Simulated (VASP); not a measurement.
Crystal: PbC.

```
Pb C
1.0
     3.67960    0.00000    0.00000
    -1.83980    3.18663    0.00000
     0.00000    0.00000    4.00866
Pb C
1 1
Direct
  0.00000 0.00000 0.50000
  0.00000 0.00000 0.00000
```

The cell was generated, and may not be a known phase.

| Item | Value |
| --- | --- |
| Program | VASP 6.6.1 |
| Task | relaxation of cell and atoms |
| Functional | PBE |
| Potentials or basis | VASP PAW PBE potentials, release 64 (Pb_d, C) |
| Cutoff | 600 eV |
| k mesh | 6 × 6 × 5 |
| Occupations | gaussian, width 0.2 eV |
| Spin | no spin polarisation |

At the start: pressure 7.2 GPa; volume 23.50 Å³/atom.

Task: How do energy, volume and symmetry change on relaxing?

Result: Over 16 steps the energy falls by 167.6 meV/atom and the volume is 22.33 Å³/atom (-5.0 %); space group P6/mmm (No. 191, to 0.1 Å) before and after.

Step by step:
| step | energy change (eV) | largest force (eV/Å) | pressure (GPa) | volume (Å³) |
| --- | --- | --- | --- | --- |
| 1 | 0.0000 | 0.0000 | 7.24 | 47.00 |
| 2 | -0.0729 | 0.0000 | -0.64 | 54.48 |
| 3 | -0.0796 | 0.0000 | -0.53 | 55.34 |
| 4 | -0.0958 | 0.0000 | -1.00 | 57.08 |
| 5 | -0.0564 | 0.0000 | -4.03 | 60.63 |
| 6 | -0.0982 | 0.0000 | -1.46 | 57.72 |
| 7 | -0.0982 | 0.0000 | -1.66 | 57.94 |
| 8 | -0.1482 | 0.0000 | -3.50 | 56.40 |
| 9 | -0.1567 | 0.0000 | -4.17 | 55.75 |
| 10 | -0.1893 | 0.0000 | -4.01 | 54.21 |
| 11 | -0.2776 | 0.0000 | -3.22 | 49.72 |
| 12 | -0.2869 | 0.0000 | 1.85 | 41.33 |
| 13 | -0.3248 | 0.0000 | -1.83 | 45.92 |
| 14 | -0.3278 | 0.0000 | -1.17 | 44.74 |
| 15 | -0.3349 | 0.0000 | -0.46 | 44.68 |
| 16 | -0.3352 | 0.0000 | -0.28 | 44.66 |

Final structure:
```xyz
2
Lattice="3.3035 0.0000 0.0000 -1.6518 2.8609 0.0000 0.0000 0.0000 4.7254" Properties=species:S:1:pos:R:3 pbc="T T T"
Pb    0.0000    0.0000    2.3627
C     0.0000    0.0000    0.0000
```

Caveat: a cell axis changed by over 15 % at a fixed basis, so the end point is rough.

The PBE cell relaxation behind this (2 atoms in its input) needed 4 min of wall time on one MPI rank of Intel Xeon (Emerald Rapids). Command: `mpirun -np 1 vasp_std > vasp.out`. The host was shared with other jobs, which can slow a run.
